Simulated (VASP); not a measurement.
Runs of VASP 6.6.1 on CdH. The structure is that of space group R-3m (No. 166), or close to it. The cells are those of the table. 

```tsv
task	cell	k mesh	cutoff (eV)	gap on the mesh (eV)	pressure (GPa)	relaxed volume (Å³/atom)
relaxation of cell and atoms	relaxed from a = 3.073 Å, angles 65.7°, 2 atoms	6 × 6 × 6	600	none	0.0	(a)
relaxation of cell and atoms	relaxed from a = 3.145 Å, angles 72.6°, 2 atoms	12 × 12 × 12	600	none	-0.1	13.91
single point	a = 3.145 Å, angles 72.6°, 2 atoms	6 × 6 × 6	520	none	0.3	-
single point	a = 3.160 Å, angles 71.7°, 2 atoms	12 × 12 × 12	520	none	0.3	-
```

Alike in all rows: level PBE; potentials or basis VASP PAW PBE potentials, release 64 (Cd, H); no spin polarisation; smearing gaussian 0.1 eV.

Question: Estimate the missing entries.

Answer: (a) 13.83.

Caveats: some runs use coarse meshes; an odd number of electrons without spin polarisation forces a metal; a magnetic or distorted state may lie lower; the volume moved by over 15 % at a fixed basis, so the end points are rough (at least some runs).

A k mesh can miss the band edges, and the runs leave out spin-orbit coupling on Cd.

A gap of «none» marks levels without a gap at the run's occupations.

Wall-clock times with 2 atoms in the input: PBE single point (2 runs), 9.2 to 14 s each; PBE cell relaxation (2 runs), 37 to 55 s each. They ran on one MPI rank of Intel Xeon 6975P-C (Granite Rapids) or virtual AMD Turin. Launch command: `mpirun -np 1 vasp_std > vasp.out`. Each time covers all that its run computed. The hosts were shared with other jobs, which can slow a run.
